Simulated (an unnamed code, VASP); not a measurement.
Ir in VASP and in the unnamed code

POSCAR

```
Ir
1.0
    0.0000000000      1.9597771901      1.9597771901
    1.9597771901      0.0000000000      1.9597771901
    1.9597771901      1.9597771901      0.0000000000
Ir
1
Direct
    0.0000000000      0.0000000000      0.0000000000
```

Contents of INCAR.step1:

```
ALGO = Normal
EDIFF = 1E-5
ENCUT = 620
GGA = PE
GGA_COMPAT = F
ISMEAR = 0
LASPH = T
LCHARG = F
LREAL = F
LWAVE = T
NBANDS = 14
NELM = 120
PREC = Accurate
SIGMA = 0.1
```

The input INCAR.step2:

```
ALGO = Normal
EDIFF = 1E-6
ENCUT = 620
GGA_COMPAT = F
ISIF = 2
ISMEAR = 0
ISTART = 1
LASPH = T
LCHARG = T
LELF = T
LMIXTAU = T
LREAL = F
LVHAR = T
LWAVE = F
METAGGA = R2SCAN
NBANDS = 14
NELM = 120
PREC = Accurate
SIGMA = 0.1
```

File KPOINTS:

```
k-points
0
Gamma
  18 18 18
```

Input for the unnamed code:

```yaml
crystal:
  lattice:
    - [0.0, 1.9597771898, 1.9597771898]
    - [1.9597771898, 0.0, 1.9597771898]
    - [1.9597771898, 1.9597771898, 0.0]
  atoms:
    - { symbol: Ir, position: [0.0, 0.0, 0.0] }
basis:
  ecutwfc: 500
kpoints:
  mp_grid: { grid: [18, 18, 18] }
hamiltonian:
  xc: r2scan
scf:
  occupations: { method: gaussian, width: 0.1 }
output:
  forces: true
  stress: true
  eigenvalues: true
  write_density: true
  write_potential: true
  elf: true
  volumetric_format: npy
```

Alike in both runs: task single point; functional r2SCAN; k mesh 18 × 18 × 18; occupations gaussian, width 0.1 eV; no spin polarisation.

|  | VASP | unnamed code |
| --- | --- | --- |
| version | VASP 6.6.1 | unnamed code |
| potentials or method | VASP PAW PBE potentials, release 64 (Ir_sv_GW) | scalar-relativistic, plane waves, PAW |
| plane-wave cutoff (eV) | 620 | 500 |
| valence electrons in the cell | 17 | 17 |

|  | VASP | unnamed code | unnamed code less VASP |
| --- | --- | --- | --- |
| gap on the k mesh at the Fermi level (eV) | none | none | - |
| pressure (GPa) | -19.8 | -19.0 | +0.86 |

VASP's potentials were made for PBE, not for r2SCAN. A gap of «none» marks a metal or a gap that the smearing closes. With one functional, cell and mesh, what is left measures potentials, basis and numerics.

Neither program's run includes spin-orbit coupling.

How long it took:

|  | VASP | unnamed code |
| --- | --- | --- |
| wall time | not given | 5.7 s |
| run on | 1 core | 1 thread |
| processor | Intel Xeon Platinum 8259CL (Skylake/Cascade Lake) | Arm Neoverse V2 |
| launch command | `mpirun -np 1 vasp_std > vasp.out` | `dft run input.yaml --threads 1 --pin off --max-ram 2560MiB --backend cpu --events-out ev --progress --plain --runs-dir out` |

Each time is that of a single run on a host shared with other jobs, which can slow it. A time includes anything else that the run computed. The unnamed code was a development build.
